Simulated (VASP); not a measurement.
Input of a VASP 6.6.1 run:

INCAR

```
SYSTEM = CoW3
PREC = Accurate
ENCUT = 520
EDIFF = 1E-6
ISMEAR = 0
SIGMA = 0.1
LREAL = .FALSE.
LASPH = .TRUE.
NELM = 150
ALGO = Normal
ISIF = 2
LWAVE = .FALSE.
LCHARG = .FALSE.
ISPIN = 2
MAGMOM = 0.19 0.19 0 1.5
LORBIT = 11
LMAXMIX = 4
GGA = PE
NBANDS = 38
```

File KPOINTS:

```
Automatic mesh
0
G
  12 12 12
  0 0 0
```

The input POSCAR:

```
CoW3
1.0
    0.0000000000      3.1063930068      3.1063930068
    3.1063930068      0.0000000000      3.1063930068
    3.1063930068      3.1063930068      0.0000000000
W Co
3 1
Direct
    0.2500000000      0.2500000000      0.2500000000
    0.7500000000      0.7500000000      0.7500000000
    0.5000000000      0.5000000000      0.5000000000
    0.0000000000      0.0000000000      0.0000000000
```

Potentials or basis: VASP PAW PBE potentials, release 64 (W_sv, Co).

Launch:

```sh
$ cat potpaw_PBE.64/W_sv/POTCAR potpaw_PBE.64/Co/POTCAR > POTCAR
$ mpirun -np 1 vasp_std > vasp.out
```

Question: What does it give for the pressure?

Answer: 0.3 GPa.

Question: What does it give for the net moment?

Answer: 1.56 μB per cell.

Question: What does it give for the site moments?

Answer: W +0.14, +0.03 (each value once); Co +1.23 μB.

Time and hardware: the PBE single point behind this (4 atoms in its input) took 7.4 min on one MPI rank of Intel Xeon Platinum 8488C (Sapphire Rapids). The host was shared, so the time is rough.
